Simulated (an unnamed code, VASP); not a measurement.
## Two plane-wave programs on YCuCl4

```xyz
6
Lattice="-3.0936 3.0936 3.4317 3.0936 -3.0936 3.4317 3.0936 3.0936 -3.4317" Properties=species:S:1:pos:R:3 pbc="T T T"
Y     0.0000    0.0000    0.0000
Cu    3.0936    0.0000    1.7158
Cl    1.3728   -1.3787    2.4311
Cl    4.4723   -1.7208    1.0006
Cl    4.8144    1.3787    2.4311
Cl    1.7149    1.7208    1.0006
```

Alike in both runs: task single point; functional r2SCAN; dispersion rVV10; k mesh 6 × 6 × 6; occupations fermi-dirac, width 0.03 eV; no spin polarisation.

|  | VASP | unnamed code |
| --- | --- | --- |
| version | VASP 6.6.1 | unnamed code |
| potentials or method | VASP PAW PBE potentials, release 64 (Y_sv, Cu, Cl) | plane waves, PAW |
| plane-wave cutoff (eV) | 660 | 500 |
| valence electrons in the cell | 50 | 58 |

|  | VASP | unnamed code | unnamed code less VASP |
| --- | --- | --- | --- |
| gap on the k mesh at the Fermi level (eV) | 2.20 | 2.18 | -0.017 |
| pressure (GPa) | 0.0 | 0.0 | -0.03 |
| rms of the force components (eV/Å) | 0.009 | 0.002 | -0.0077 |

VASP's potentials were made for PBE, not for r2SCAN. Atom by atom the forces differ by 0.008 eV/Å (rms over components). VASP's potentials hold 50 valence electrons a cell and the unnamed code's 58, so a difference there can come from the potentials and not from the codes.

Cost of the runs:

- unnamed code: 48 s of wall time on 2 threads of an Arm Neoverse N1, started by `dft run input.yaml --threads 2 --pin off --max-ram 2211MiB --backend cpu --events-out ev --progress --plain --runs-dir out`.

Each run was timed once on a shared host, so it is rough. A time includes anything else that the run computed. The unnamed code was a development build. These times show the scale of the cost.
